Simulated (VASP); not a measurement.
# InAs in VASP: further runs

InAs is run at these levels: PBE; tasks: single point.

Program: VASP 6.6.1. These are calculated values, not measurements. Logs are shortened: lines on timing, memory, paths and dates and some standing lists are left out, and cuts for length are marked.

### Step 1. The cell of the first run

The cell holds a slab with vacuum, 2 atoms: a = 4.268 Å, b = 4.268 Å, c = 16.871 Å, α = 90.00°, β = 90.00°, γ = 60.00°.

### Step 2. Single point, PBE

INCAR reads:

```
SYSTEM = InAs
PREC = Accurate ; ENCUT = 400
EDIFF = 1E-6 ; ISMEAR = 1
SIGMA = 0.1 ; LREAL = .FALSE.
LASPH = .TRUE. ; NELM = 120
ALGO = Normal ; ISIF = 2
LWAVE = .FALSE. ; LCHARG = .FALSE.
LDIPOL = .TRUE. ; IDIPOL = 3
DIPOL = 0.5 0.5 0.500 ; GGA = PE
NBANDS = 16 ; GGA_COMPAT = .FALSE.
NELMDL = -8
```

KPOINTS reads:

```
regular mesh
0
G
  4 4 1
  0 0 0
```

POSCAR reads:

```
InAs
1.0
    4.2680965312      0.0000000000      0.0000000000
    2.1340482656      3.6962800219      0.0000000000
    0.0000000000      0.0000000000     16.8712215562
In As
1 1
Direct
    0.0000000000      0.0000000000      0.4741802467
    0.3333333333      0.3333333333      0.5258197533
```

Potentials or basis: VASP PAW PBE potentials, release 64 (In_d, As).

Run with:

```
$ cat potpaw_PBE.64/In_d/POTCAR potpaw_PBE.64/As/POTCAR > POTCAR
$ mpirun -np 1 vasp_std > vasp.out
```

OUTCAR:

```text
SYSTEM = InAs
   PREC = Accurate
   ENCUT = 400
   EDIFF = 1E-6
   ISMEAR = 1
   LREAL = .FALSE.
   LASPH = .TRUE.
   NELM = 120
   ISIF = 2
   GGA = PE
   NELMDL = -8

 ion  position               nearest neighbor table
   1  0.000  0.000  0.474-   2 2.61   2 2.61   2 2.61
   2  0.333  0.333  0.526-   1 2.61   1 2.61   1 2.61

  LATTYP: Found a hexagonal cell.
 ALAT       =     4.2680965313
 C/A-ratio  =     3.9528678493

  Lattice vectors:

 A1 = (  -2.1340482656,  -3.6962800219,   0.0000000000)
 A2 = (   4.2680965312,   0.0000000000,   0.0000000000)
 A3 = (   0.0000000000,   0.0000000000,  16.8712215562)

Analysis of symmetry for initial positions (statically):
=====================================================================
 Subroutine PRICEL returns:
 Original cell was already a primitive cell.

 Routine SETGRP: Setting up the symmetry group for a
 hexagonal supercell.

 Subroutine GETGRP returns: Found  6 space group operations
 (whereof  6 operations were pure point group operations)
 out of a pool of 24 trial point group operations.

The static configuration has the point symmetry C_3v.

Analysis of symmetry for dynamics (positions and initial velocities):
=====================================================================
 Subroutine PRICEL returns:
 Original cell was already a primitive cell.

 Routine SETGRP: Setting up the symmetry group for a
 hexagonal supercell.

 Subroutine GETGRP returns: Found  6 space group operations
 (whereof  6 operations were pure point group operations)
 out of a pool of 24 trial point group operations.

The dynamic configuration has the point symmetry C_3v.

 Subroutine INISYM returns: Found  6 space group operations
 (whereof  6 operations are pure point group operations),
 and found     1 'primitive' translations

----------------------------------------------------------------------------------------

                                     Primitive cell

  volume of cell :     266.1617

  direct lattice vectors                    reciprocal lattice vectors
     4.268096531  0.000000000  0.000000000     0.234296482 -0.135271137  0.000000000
     2.134048266  3.696280022  0.000000000     0.000000000  0.270542273  0.000000000
     0.000000000  0.000000000 16.871221556     0.000000000  0.000000000  0.059272531

  length of vectors
     4.268096531  4.268096531 16.871221556     0.270542273  0.270542273  0.059272531

  position of ions in fractional coordinates (direct lattice)
     0.000000000  0.000000000  0.474180247
     0.333333333  0.333333333  0.525819753

  ion indices of the primitive-cell ions
   primitive index   ion index
                 1           1
                 2           2

----------------------------------------------------------------------------------------

 KPOINTS: regular mesh

Automatic generation of k-mesh.
 Grid dimensions read from file:
 generate k-points for:    4    4    1

 Generating k-lattice:

  Cartesian coordinates                     Fractional coordinates (reciprocal lattice)
     0.058574120 -0.033817784  0.000000000     0.250000000 -0.000000000  0.000000000
     0.000000000  0.067635568  0.000000000     0.000000000  0.250000000  0.000000000
     0.000000000  0.000000000  0.059272531     0.000000000  0.000000000  1.000000000

  Length of vectors
     0.067635568  0.067635568  0.059272531

  Shift w.r.t. Gamma in fractional coordinates (k-lattice)
     0.000000000  0.000000000  0.000000000

 Subroutine IBZKPT returns following result:
 ===========================================

 Found      4 irreducible k-points:

 Following reciprocal coordinates:
            Coordinates               Weight
  0.000000  0.000000  0.000000      1.000000
  0.250000  0.000000  0.000000      6.000000
  0.500000  0.000000  0.000000      3.000000
  0.500000  0.250000  0.000000      6.000000
   k-points           NKPTS =      4   k-points in BZ     NKDIM =      4   number of bands    NBANDS=     16
   number of dos      NEDOS =    301   number of ions     NIONS =      2
   total plane-waves  NPLWV =  87808
   dimension x,y,z NGX =    28 NGY =   28 NGZ =  112
   dimension x,y,z NGXF=    56 NGYF=   56 NGZF=  224
   ions per type =               1   1
   NGX,Y,Z   is equivalent  to a cutoff of  10.91, 10.91, 11.04 a.u.
   NGXF,Y,Z  is equivalent  to a cutoff of  21.81, 21.81, 22.07 a.u.
 SYSTEM =  InAs
   PREC   = accura    normal or accurate (medium, high low for compatibility)
   ISTART =      0    job   : 0-new  1-cont  2-samecut
   ICHARG =      2    charge: 1-file 2-atom 10-const
   ISPIN  =      1    spin polarized calculation?
   LNONCOLLINEAR =      F non collinear calculations
   LSORBIT =      F    spin-orbit coupling
   LASPH  =      T    aspherical Exc in radial PAW
   ENCUT  =  400.0 eV  29.40 Ry    5.42 a.u.   6.96  6.96 27.51*2*pi/ulx,y,z
   NELM   =    120;   NELMIN=  2; NELMDL= -8     # of ELM steps
   EDIFF  = 0.1E-05   stopping-criterion for ELM
   LREAL  =      F    real-space projection
   EDIFFG = 0.1E-04   stopping-criterion for IOM
   NSW    =      0    number of steps for IOM
   IBRION =     -1    ionic relax: 0-MD 1-quasi-New 2-CG
   NFREE  =      0    steps in history (QN), initial steepest desc. (CG)
   ISIF   =      2    stress and relaxation
   ISYM   =      2    0-nonsym 1-usesym 2-fastsym
   POTIM  = 0.5000    time-step for ionic-motion
   TEBEG  =    0.0;   TEEND  =   0.0 temperature during run
   PSTRESS=    0.0 pullay stress
   NELECT =      18.0000    total number of electrons
   NUPDOWN=      -1.0000    fix difference up-down
   EMIN   =  10.00;   EMAX   =-10.00  energy-range for DOS
   EFERMI =   0.00;   METHOD = LEGACY
   ISMEAR =     1;   SIGMA  =   0.10  broadening in eV -4-tet -1-fermi 0-gaus
   EFERMI_NEDOS =   21; number of points for ismear=-14 and -15
   IALGO  =     38    algorithm
   IMIX   =      4    mixing-type and parameters
     AMIX     =   0.40;   BMIX     =  1.00
     AMIX_MAG =   1.60;   BMIX_MAG =  1.00
  volume/ion in A,a.u.               =     133.08       898.07
  Fermi-wavevector in a.u.,A,eV,Ry     =   0.666987  1.260422  6.052840  0.444871
  Thomas-Fermi vector in A             =   1.741456
   LORBIT       =      0    0 simple, 1 ext, 2 COOP (PROOUT), +10 PAW based schemes
   GGA     = PE    functional components
   LHFCALC =     F    Hartree Fock is set to
   AEXX    =    0.0000 exact exchange contribution
   IVDW    =     0    specifies the selected vdW correction
   LEPSILON=     F    determine dielectric tensor
   LRPA    =     F    only Hartree local field effects (RPA)
 non-spin polarized calculation
 Methfessel and Paxton  Order N= 1 SIGMA  =   0.10
  energy-cutoff  :      400.00
  volume of cell :      266.16
 maximum number of plane-waves:      4847
 NGX is ok and might be reduce to    28

 number of electron      18.0000015 magnetization

 dipolmoment           0.000000      0.000000      0.103134 electrons x Angstroem

 Free energy of the ion-electron system (eV)
  ---------------------------------------------------
  ext. energy  EPLUGINS =         0.00000000
  ---------------------------------------------------
  free energy    TOTEN  =        -6.78388212 eV

  energy without entropy =       -6.78460685  energy(sigma->0) =       -6.78412369

 E-fermi :  -2.6001     XC(G=0):  -2.6519

 val. band max:       -2.6842806897   @ k =   0.0000   0.0000   0.0000
 cond. band min:      -1.6680454640   @ k =   0.0000   0.0000   0.0000
 fundamental gap:      1.0162352257
 Fermi energy:        -2.6000926306

 k-point     1 :       0.0000    0.0000    0.0000
  band No.  band energies     occupation
      1     -16.9499      2.00000
      2     -16.8583      2.00000
      3     -16.8583      2.00000
      4     -16.7521      2.00000
      5     -16.7521      2.00000
      6     -13.3390      2.00000
[... 8 lines left out ...]
     15       2.2251      0.00000
     16       3.0034      0.00000

 k-point     2 :       0.2500    0.0000    0.0000
  band No.  band energies     occupation
      1     -16.9530      2.00000
      2     -16.8752      2.00000
      3     -16.8558      2.00000
      4     -16.7619      2.00000
      5     -16.7283      2.00000
      6     -12.8622      2.00000
[... 8 lines left out ...]
     15       3.5231      0.00000
     16       3.5283      0.00000

 k-point     3 :       0.5000    0.0000    0.0000
  band No.  band energies     occupation
      1     -16.9767      2.00000
      2     -16.8720      2.00000
      3     -16.8554      2.00000
      4     -16.7699      2.00000
      5     -16.7020      2.00000
      6     -12.1946      2.00000
[... 8 lines left out ...]
     15       4.1756      0.00000
     16       4.4478      0.00000

 k-point     4 :       0.5000    0.2500    0.0000
  band No.  band energies     occupation
      1     -16.9673      2.00000
      2     -16.8726      2.00000
      3     -16.8602      2.00000
      4     -16.7634      2.00000
      5     -16.7135      2.00000
      6     -12.2118      2.00000
[... 8 lines left out ...]
     15       4.1504      0.00000
     16       4.1642      0.00000

------------------------ aborting loop because EDIFF is reached ----------------------------------------

 vacuum level on the upper side and lower side of the slab       (xc-potential included)         0.562        -0.578

  FORCE on cell =-STRESS in cart. coord.  units (eV):
  Direction    XX          YY          ZZ          XY          YZ          ZX
  --------------------------------------------------------------------------------------
  -------------------------------------------------------------------------------------
  Total        0.6471688      0.6471688     -0.4008039     -0.0000000      0.0000000      0.0000000
  in kB        3.8956735      3.8956735     -2.4126643     -0.0000000      0.0000000      0.0000000
  external PRESSURE =       1.7928942 kB  Pullay stress =       0.0000000 kB

 VOLUME and BASIS-vectors are now :
 -----------------------------------------------------------------------------
  energy-cutoff  :      400.00
  volume of cell :      266.16
      direct lattice vectors                 reciprocal lattice vectors
     4.268096531  0.000000000  0.000000000     0.234296482 -0.135271137  0.000000000
     2.134048266  3.696280022  0.000000000     0.000000000  0.270542273  0.000000000
     0.000000000  0.000000000 16.871221556     0.000000000  0.000000000  0.059272531

 POSITION                                       TOTAL-FORCE (eV/Angst)
 -----------------------------------------------------------------------------------
      0.00000      0.00000      8.00000        -0.000000      0.000000      0.442062
      2.13405      1.23209      8.87122         0.000000     -0.000000     -0.442062
 -----------------------------------------------------------------------------------
    total drift:                                0.000000      0.000000     -0.000252

  FREE ENERGIE OF THE ION-ELECTRON SYSTEM (eV)
  ---------------------------------------------------
  free  energy   TOTEN  =        -6.7838821155 eV

  energy  without entropy=       -6.7846068537  energy(sigma->0) =       -6.78412369

 vacuum level on the upper side and lower side of the slab         2.406         1.223
```

Wall time 25 s (1 thread of Intel Xeon 8481C, shared host); peak memory 0.27 GiB.

What came out:

| Quantity | Value |
| --- | --- |
| Free energy | -6.7839 eV |
| Largest force | 0.442 eV/Å |
| Band gap on the k mesh | 1.02 eV |

Forces on the atoms (eV/Å):
```
In   0.000  0.000  0.442
As   0.000  0.000 -0.442
```

Levels at points of the mesh, in eV from the valence-band top:
```csv
k point,band 7,band 8,band 9,band 10,band 11,band 12
"(0.00, 0.00, 0.00)",-2.98,0.00,0.00,1.02,2.46,4.22
"(0.50, 0.00, 0.00)",-5.15,-1.24,-0.99,1.12,2.67,5.08
```

Caveat: the k points lie up to 0.42 Å⁻¹ apart; spin-orbit coupling is left out, which moves the levels of the heavy elements.

### Step 3. Single point, PBE

INCAR reads:

```
ALGO = Normal
DIPOL = 0.5 0.5 0.500
EDIFF = 1E-6
ENCUT = 400
GGA = PE
GGA_COMPAT = F
IDIPOL = 3
ISIF = 2
ISMEAR = 1
LASPH = T
LCHARG = T
LDIPOL = T
LELF = T
LREAL = F
LVACPOTAV = T
LVHAR = T
LWAVE = F
NBANDS = 26
NELM = 120
NELMDL = -8
PREC = Accurate
SIGMA = 0.1
```

KPOINTS reads:

```
k-points
0
Gamma
  4 4 1
```

POSCAR reads:

```
InAs
1.0
    4.2680965312      0.0000000000      0.0000000000
    2.1340482656      3.6962800219      0.0000000000
    0.0000000000      0.0000000000     20.3561077810
In As
2 2
Direct
    0.0000000000      0.0000000000      0.3930024387
    0.3333333333      0.3333333333      0.5641985368
    0.3333333333      0.3333333333      0.4358014632
    0.6666666667      0.6666666667      0.6069975613
```

Potentials or basis: VASP PAW PBE potentials, release 64 (In_d, As).

Run with:

```
$ cat potpaw_PBE.64/In_d/POTCAR potpaw_PBE.64/As/POTCAR > POTCAR
$ mpirun -np 1 vasp_std > vasp.out
```

OUTCAR:

```text
EDIFF = 1E-6
   ENCUT = 400
   GGA = PE
   ISIF = 2
   ISMEAR = 1
   LASPH = T
   LREAL = F
   NELM = 120
   NELMDL = -8
   PREC = Accurate

 ion  position               nearest neighbor table
   1  0.000  0.000  0.393-   3 2.61   3 2.61   3 2.61
   2  0.333  0.333  0.564-   4 2.61   4 2.61   4 2.61   3 2.61
   3  0.333  0.333  0.436-   1 2.61   1 2.61   1 2.61   2 2.61
   4  0.667  0.667  0.607-   2 2.61   2 2.61   2 2.61

  LATTYP: Found a hexagonal cell.
 ALAT       =     4.2680965313
 C/A-ratio  =     4.7693644302

  Lattice vectors:

 A1 = (  -2.1340482656,  -3.6962800219,   0.0000000000)
 A2 = (   4.2680965312,   0.0000000000,   0.0000000000)
 A3 = (   0.0000000000,   0.0000000000,  20.3561077810)

Analysis of symmetry for initial positions (statically):
=====================================================================
 Subroutine PRICEL returns:
 Original cell was already a primitive cell.

 Routine SETGRP: Setting up the symmetry group for a
 hexagonal supercell.

[... 151 lines left out ...]

 E-fermi :  -1.0423     XC(G=0):  -3.7985

 val. band max:       -1.0765107485   @ k =   0.0000   0.0000   0.0000
 cond. band min:      -0.9815312619   @ k =   0.5000   0.2500   0.0000
 fundamental gap:      0.0949794866
 Fermi energy:        -1.0423273751

 k-point     1 :       0.0000    0.0000    0.0000
  band No.  band energies     occupation
      1     -16.3421      2.00000
      2     -16.2631      2.00000
      3     -16.2631      2.00000
      4     -16.1679      2.00000
      5     -16.1679      2.00000
      6     -15.5002      2.00000
[... 105 lines left out ...]
     25       4.0935      0.00000
     26       4.3685      0.00000

------------------------ aborting loop because EDIFF is reached ----------------------------------------

  FORCE on cell =-STRESS in cart. coord.  units (eV):
  Direction    XX          YY          ZZ          XY          YZ          ZX
  --------------------------------------------------------------------------------------
  -------------------------------------------------------------------------------------
  Total        2.3555148      2.3555148      2.5919835      0.0000000      0.0000000     -0.0000000
  in kB       11.7517509     11.7517509     12.9315020      0.0000000      0.0000000     -0.0000000
  external PRESSURE =      12.1450013 kB  Pullay stress =       0.0000000 kB

 VOLUME and BASIS-vectors are now :
 -----------------------------------------------------------------------------
  energy-cutoff  :      400.00
  volume of cell :      321.14
      direct lattice vectors                 reciprocal lattice vectors
     4.268096531  0.000000000  0.000000000     0.234296482 -0.135271137  0.000000000
     2.134048266  3.696280022  0.000000000     0.000000000  0.270542273  0.000000000
     0.000000000  0.000000000 20.356107781     0.000000000  0.000000000  0.049125305

 POSITION                                       TOTAL-FORCE (eV/Angst)
 -----------------------------------------------------------------------------------
      0.00000      0.00000      8.00000         0.000000      0.000000      0.090308
      2.13405      1.23209     11.48489        -0.000000      0.000000      0.932485
      2.13405      1.23209      8.87122         0.000000      0.000000     -1.099170
      4.26810      2.46419     12.35611        -0.000000      0.000000      0.076378
 -----------------------------------------------------------------------------------
    total drift:                                0.000000      0.000000      0.000229

  FREE ENERGIE OF THE ION-ELECTRON SYSTEM (eV)
  ---------------------------------------------------
  free  energy   TOTEN  =       -13.7693966019 eV

  energy  without entropy=      -13.7651396975  energy(sigma->0) =      -13.76797763

 vacuum level on the upper side and lower side of the slab         4.146         2.031
```

OSZICAR:

```text
N       E                     dE             d eps       ncg     rms          rms(c)
DAV:   1     0.247611363658E+03    0.24761E+03   -0.13174E+04   224   0.938E+02
DAV:   2     0.784322304759E+01   -0.23977E+03   -0.23502E+03   238   0.265E+02
DAV:   3    -0.141103279046E+02   -0.21954E+02   -0.21853E+02   272   0.107E+02
[... 25 lines left out ...]
DAV:  29    -0.137693748171E+02   -0.10257E-04   -0.32152E-07   190   0.292E-03    0.333E-03
DAV:  30    -0.137693870226E+02   -0.12205E-04   -0.78894E-07   184   0.340E-03    0.162E-03
DAV:  31    -0.137693928011E+02   -0.57785E-05   -0.37504E-07   176   0.194E-03    0.153E-03
DAV:  32    -0.137693961261E+02   -0.33251E-05   -0.27153E-07   156   0.198E-03    0.136E-03
DAV:  33    -0.137693966019E+02   -0.47574E-06   -0.43705E-08   182   0.160E-03
   1 F= -.13769397E+02 E0= -.13767978E+02  d E =-.425690E-02
```

Wall time 91 s (1 thread of Intel Xeon 8481C, shared host); peak memory 0.32 GiB.

Results:

```yaml
Free_energy: -13.7694 eV
Largest_force: 1.099 eV/Å
Band_gap_on_the_k_mesh: 0.10 eV (least direct gap 0.37 eV)
```

Forces on the atoms (eV/Å):
```
In   0.000  0.000  0.090
In   0.000  0.000  0.932
As   0.000  0.000 -1.099
As   0.000  0.000  0.076
```

Caveat: the k points lie up to 0.42 Å⁻¹ apart; semilocal functionals underestimate gaps, and a narrow one can read as zero; spin-orbit coupling is left out, which moves the levels of the heavy elements.
